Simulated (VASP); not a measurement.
A run of VASP 6.6.1 is set up as follows.

File INCAR:

```
SYSTEM = Br
ALGO     = Normal         ! electronic algorithm
EDIFF    = 1E-8           ! SCF threshold, eV
ENCUT    = 520            ! plane-wave cutoff, eV
GGA      = PE             ! functional
ISIF     = 2              ! what is computed and relaxed
ISMEAR   = -1             ! smearing method
LASPH    = .TRUE.         ! aspherical terms in the spheres
LCHARG   = .FALSE.        ! write CHGCAR
LEFG     = .TRUE.       
LREAL    = .FALSE.        ! projectors in reciprocal space
LWAVE    = .FALSE.        ! write WAVECAR
NBANDS   = 10             ! bands
NELM     = 60             ! most SCF steps
PREC     = Accurate       ! precision mode
SIGMA    = 0.03           ! smearing width, eV
```

The input KPOINTS:

```
k-points
0
G
  16 16 16
  0 0 0
```

POSCAR

```
Br
1.0
    0.0000000000      2.3216249341      2.3216249341
    2.3216249341      0.0000000000      2.3216249341
    2.3216249341      2.3216249341      0.0000000000
Br
1
Direct
    0.0000000000      0.0000000000      0.0000000000
```

Potentials or basis: VASP PAW PBE potentials, release 64 (Br).

Run with:

```console
$ cat potpaw_PBE.64/Br/POTCAR > POTCAR
$ mpirun -np 1 vasp_std > vasp.out
```

**Question.** Predict the pressure.

**Answer.** 1.6 GPa.

Caveat: without QUAD_EFG the Cq values of the log hold for a quadrupole moment of 1 mb, not for the nuclei; an odd number of electrons without spin polarisation forces a metal; a magnetic or distorted state may lie lower.

The VASP run behind this took 11 s of wall time on one MPI rank of Intel Xeon Platinum 8488C (Sapphire Rapids). The host was shared with other jobs.
